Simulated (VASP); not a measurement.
A run of VASP 6.6.1 is set up as follows.

Contents of INCAR:

```
SYSTEM = SiHg3S
PREC = Accurate
ENCUT = 500
EDIFF = 1E-6
ISMEAR = 0
SIGMA = 0.05
LREAL = .False.
LASPH = .True.
NELM = 120
ALGO = Normal
ISIF = 2
LWAVE = .False.
LCHARG = .True.
GGA = CA
LELF = .True.
LVHAR = .True.
NBANDS = 31
GGA_COMPAT = .False.
```

Contents of KPOINTS:

```
Automatic mesh
0
Gamma
  4 4 4
  0 0 0
```

File POSCAR:

```
SiHg3S
1.0
    5.6231142858      0.0000000000      0.0000000000
    0.0000000000      5.6231142858      0.0000000000
    0.0000000000      0.0000000000      5.6231142858
Si S Hg
1 1 3
Direct
    0.0000000000      0.0000000000      0.0000000000
    0.5000000000      0.5000000000      0.5000000000
    0.5000000000      0.5000000000      0.0000000000
    0.5000000000      0.0000000000      0.5000000000
    0.0000000000      0.5000000000      0.5000000000
```

Potentials or basis: VASP PAW LDA potentials, release 64 (Si, S, Hg).

Launch:

```bash
$ cat potpaw_LDA.64/Si/POTCAR potpaw_LDA.64/S/POTCAR potpaw_LDA.64/Hg/POTCAR > POTCAR
$ mpirun -np 1 vasp_std > vasp.out
```

Task: Estimate the pressure.

Result: -5.9 GPa.

Task: What does it give for the band gap on the k mesh?

Result: Zero (bands 23 and 24 overlap by 0.38 eV).

Caveat: the cell stands under tension; spin-orbit coupling is left out, which moves the levels of the heavy elements.

Time and hardware: the LDA single point behind this (5 atoms in its input) took 1.8 min (wall time) on one MPI rank of Intel Xeon 8481C. The host was shared with other jobs, which can slow a run.
